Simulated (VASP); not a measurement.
Set up this calculation in VASP 6.6.1, as the native input.

```yaml
Task: single point
Functional: PBE
Dispersion: D3(BJ)
Potentials_or_basis: VASP PAW PBE potentials, release 64 (Zr_sv, S)
Cutoff: 400 eV
k_mesh: 9 × 9 × 1
Occupations: gaussian, width 0.02 eV
Spin: no spin polarisation
Dipole_correction: yes
Further_INCAR_settings: ALGO = Normal; EDIFF = 1e-06; NBANDS = 19; NELMDL = -8
```

The structure of ZrS2 lies in POSCAR:

```
ZrS2
1.0
    3.6010000000      0.0000000000      0.0000000000
   -1.8005000000      3.1185574790      0.0000000000
    0.0000000000      0.0000000000     32.0000000000
Zr S
1 2
Direct
    0.0000000000      0.0000000000      0.5000000000
    0.3333333333      0.6666666667      0.5492343750
    0.3333333333      0.6666666667      0.4507656250
```

The input as run:

INCAR

```
SYSTEM = ZrS2
PREC = Accurate
ENCUT = 400
EDIFF = 1E-6
ISMEAR = 0
SIGMA = 0.02
LREAL = .False.
LASPH = .True.
NELM = 120
ALGO = Normal
ISIF = 2
LWAVE = .False.
LCHARG = .True.
LDIPOL = .True.
IDIPOL = 3
DIPOL = 0.5 0.5 0.500
GGA = PE
IVDW = 12
LELF = .True.
LVHAR = .True.
LVACPOTAV = .True.
NBANDS = 19
GGA_COMPAT = .False.
NELMDL = -8
```

KPOINTS

```
regular mesh
0
Gamma
  9 9 1
  0 0 0
```

Potentials or basis: VASP PAW PBE potentials, release 64 (Zr_sv, S).

Launch:

```sh
$ cat potpaw_PBE.64/Zr_sv/POTCAR potpaw_PBE.64/S/POTCAR > POTCAR
$ mpirun -np 1 vasp_std > vasp.out
```

Results of the run:

| Item | Value |
| --- | --- |
| Largest force | 0.216 eV/Å |
| Band gap on the k mesh | 1.03 eV (least direct gap 1.25 eV) |
| Dispersion energy per atom | -0.245 eV |

It took 44 s on 1 thread of Intel(R) Xeon(R) 6975P-C (Granite Rapids) (shared host), peak memory 0.35 GiB.
